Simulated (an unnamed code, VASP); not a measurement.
**Two plane-wave programs on MnCd7S8**

INCAR

```
PREC = Accurate
ENCUT = 500
EDIFF = 1E-6
ISMEAR = 0
SIGMA = 0.05
LREAL = F
LASPH = T
NELM = 200
ALGO = Normal
ISIF = 2
LWAVE = F
LCHARG = T
ISPIN = 2
MAGMOM = 4.75 0.01 0.01 0.01 0.01 0.01 0.01 0 0.01 0 0 0 0.01 0.01 0.01 0
LORBIT = 11
LMAXMIX = 4
LDAU = T
LDAUTYPE = 2
LDAUL = 2 -1 -1
LDAUU = 3.5 0 0
LDAUJ = 0 0 0
LDAUPRINT = 1
GGA = PS
LELF = T
LVHAR = T
NBANDS = 90
GGA_COMPAT = F
```

Contents of KPOINTS:

```
regular mesh
0
Gamma
  3 3 3
```

Contents of POSCAR:

```
MnCd7S8
1.0
    8.2740025000      0.0000000000      0.0000000000
   -4.1370013000      7.1654964000      0.0000000000
    0.0000000000      0.0000000000      6.7144000000
Mn Cd S
1 7 8
Direct
    0.3333333333      0.1666666667      0.9984253242
    0.3320176140      0.6660088070      0.9984235079
    0.8339911930      0.1679823860      0.9984235079
    0.8339911930      0.6660088070      0.9984235079
    0.1680604708      0.3319395292      0.5002755696
    0.1680604708      0.8361209416      0.5002755696
    0.6638790584      0.3319395292      0.5002755696
    0.6666666667      0.8333333333      0.4982974321
    0.3333333333      0.1666666667      0.3640713934
    0.3321329257      0.6660664628      0.3768198007
    0.8339335372      0.1678670743      0.3768198007
    0.8339335372      0.6660664628      0.3768198007
    0.1709629972      0.3290370028      0.8789854153
    0.1709629972      0.8419259945      0.8789854153
    0.6580740055      0.3290370028      0.8789854153
    0.6666666667      0.8333333333      0.8756929699
```

Input for the unnamed code:

```yaml
crystal:
  lattice:
    - [8.2740025, 0.0, 0.0]
    - [-4.1370013, 7.1654964, 0.0]
    - [0.0, 0.0, 6.7144]
  atoms:
    - { symbol: Mn, position: [0.3333333333, 0.1666666667, 0.9984253242], spin: 4.0 }
    - { symbol: Cd, position: [0.332017614, 0.666008807, 0.9984235079] }
    - { symbol: Cd, position: [0.833991193, 0.167982386, 0.9984235079] }
    - { symbol: Cd, position: [0.833991193, 0.666008807, 0.9984235079] }
    - { symbol: Cd, position: [0.1680604708, 0.3319395292, 0.5002755696] }
    - { symbol: Cd, position: [0.1680604708, 0.8361209416, 0.5002755696] }
    - { symbol: Cd, position: [0.6638790584, 0.3319395292, 0.5002755696] }
    - { symbol: Cd, position: [0.6666666667, 0.8333333333, 0.4982974321] }
    - { symbol: S, position: [0.3333333333, 0.1666666667, 0.3640713934] }
    - { symbol: S, position: [0.3321329257, 0.6660664628, 0.3768198007] }
    - { symbol: S, position: [0.8339335372, 0.1678670743, 0.3768198007] }
    - { symbol: S, position: [0.8339335372, 0.6660664628, 0.3768198007] }
    - { symbol: S, position: [0.1709629972, 0.3290370028, 0.8789854153] }
    - { symbol: S, position: [0.1709629972, 0.8419259945, 0.8789854153] }
    - { symbol: S, position: [0.6580740055, 0.3290370028, 0.8789854153] }
    - { symbol: S, position: [0.6666666667, 0.8333333333, 0.8756929699] }
basis:
  ecutwfc: 420
  ecutrho_ratio: 4
kpoints:
  mp_grid: { grid: [3, 3, 3] }
hamiltonian:
  xc: pbesol
  hubbard:
    sites:
      - { site: 0, l: d, u_eff: 3.5, starting_ns: [{ spin: up, occupation_matrix: s0up }, { spin: down, occupation_matrix: s0down }] }
    occupation_matrices:
      s0up:
        matrix:
          - [0.97, 0.0, 0.0, 0.0, 0.0]
          - [0.0, 0.97, 0.0, 0.0, 0.0]
          - [0.0, 0.0, 0.97, 0.0, 0.0]
          - [0.0, 0.0, 0.0, 0.97, 0.0]
          - [0.0, 0.0, 0.0, 0.0, 0.97]
      s0down:
        matrix:
          - [0.0294, 0.05543, -0.06013, 0.01409, 0.04416]
          - [0.05543, 0.34706, -0.35478, 0.08315, 0.26054]
          - [-0.06013, -0.35478, 0.40485, -0.0902, -0.28262]
          - [0.01409, 0.08315, -0.0902, 0.04114, 0.06624]
          - [0.04416, 0.26054, -0.28262, 0.06624, 0.22755]
    ns_hold: { iters: 12 }
scf:
  occupations: { method: gaussian, width: 0.05 }
  lower_state_search: "off"
  max_iter: 150
output:
  forces: true
  stress: true
  eigenvalues: true
  populations: true
  hubbard: { sites: [{ site: 0, l: d }] }
magnetization:
  spin_polarized: true
```

Alike in both runs: task single point; functional PBEsol; k mesh 3 × 3 × 3; occupations gaussian, width 0.05 eV; collinear spin; Hubbard terms Mn d U = 3.5 eV.

|  | VASP | unnamed code |
| --- | --- | --- |
| version | VASP 6.6.1 | unnamed code |
| potentials or method | VASP PAW PBE potentials, release 64 (Mn_pv, Cd, S) | scalar-relativistic, plane waves, PAW |
| plane-wave cutoff (eV) | 500 | 420 |
| valence electrons in the cell | 145 | 203 |

```tsv
	VASP	unnamed code	unnamed code less VASP
gap on the k mesh at the Fermi level (eV)	1.01	1.02	+0.006
least direct gap on the mesh (eV)	1.01	1.02	+0.006
pressure (GPa)	-0.9	-1.2	-0.34
traceless stress, the component that is largest in VASP (GPa)	0.10	0.10	0.000
rms of the force components (eV/Å)	0.010	0.006	-0.0039
net moment per atom (μB)	0.31	0.31	0.000
size of the moment on the site where the two differ most (μB)	4.50	4.32	-0.188
```

VASP's potentials were made for PBE, not for PBEsol. Site moments also hang on the region over which each program counts them. The programs project onto different local orbitals, so the same U acts differently, and such runs can settle in different states. Atom by atom the forces differ by 0.008 eV/Å (rms over components). VASP's potentials hold 145 valence electrons a cell and the unnamed code's 203, so a difference there can come from the potentials and not from the codes. The unnamed code's warnings: specified occupation not kept, symmetry narrowed by occupation matrices.

How long it took:

|  | unnamed code | VASP |
| --- | --- | --- |
| wall time | 35 s | not given |
| run on | 8 threads | 1 core |
| processor | Intel Xeon 6975P-C (Granite Rapids) | Intel Xeon 6975P-C (Granite Rapids) |
| launch command | `dft run input.yaml --threads 8 --pin off --max-ram 14336MiB --backend cpu --events-out ev --progress --plain --runs-dir out` | `mpirun -np 1 vasp_std > vasp.out` |

Each run was timed once on a shared host, so it is rough. A run may also have computed things that aren't shown. The unnamed code was a development build. These times show the scale of the cost.
